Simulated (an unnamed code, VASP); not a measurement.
## SiHC: VASP beside the unnamed code

```
Si H C
1.0
     2.85219    0.00000    0.00000
    -1.42609    2.47007    0.00000
     0.00000    0.00000    9.33838
Si H C
2 2 2
Direct
  0.00000 0.00000 0.00082
  0.00000 0.00000 0.50082
  0.66667 0.33333 0.74447
  0.33333 0.66667 0.24447
  0.66667 0.33333 0.09935
  0.33333 0.66667 0.59935
```

Change from the starting cell: species swapped into the NaSnN type (P6_3mc, No. 186).

Alike in both runs: task single point; functional PBE; k mesh 6 × 6 × 2; occupations gaussian, width 0.1 eV; no spin polarisation.

```csv
,VASP,unnamed code
version,VASP 6.6.1,unnamed code
potentials or method,"VASP PAW PBE potentials, release 64 (Si, H, C), cutoff 600 eV","scalar-relativistic, plane waves, PAW"
valence electrons in the cell,18,18
```

|  | VASP | unnamed code | unnamed code less VASP |
| --- | --- | --- | --- |
| gap on the k mesh at the Fermi level (eV) | none | none | - |
| pressure (GPa) | -1.7 | -1.7 | +0.02 |
| traceless stress, the component that is largest in VASP (GPa) | -18.85 | -18.85 | +0.003 |
| rms of the force components (eV/Å) | 0.832 | 0.848 | +0.0164 |

Atom by atom the forces differ by 0.017 eV/Å (rms over components). A gap of «none» marks a metal or a gap that the smearing closes. The functional is the same, so the differences come from potentials, cutoffs and numerics.

The k mesh is coarse, so the values compare programs but aren't converged.

How long it took:

- unnamed code: 2.7 s of wall time on 1 thread of an Intel Xeon at 2.7 GHz, started by `dft run input.yaml --threads 1 --pin off --max-ram 2560MiB --backend cpu --events-out ev --progress --plain --runs-dir out`.

Each run was timed once on a host shared with other jobs, which can slow it. A run may also have computed things that aren't shown. The unnamed code was a development build. These times show the scale of the cost.
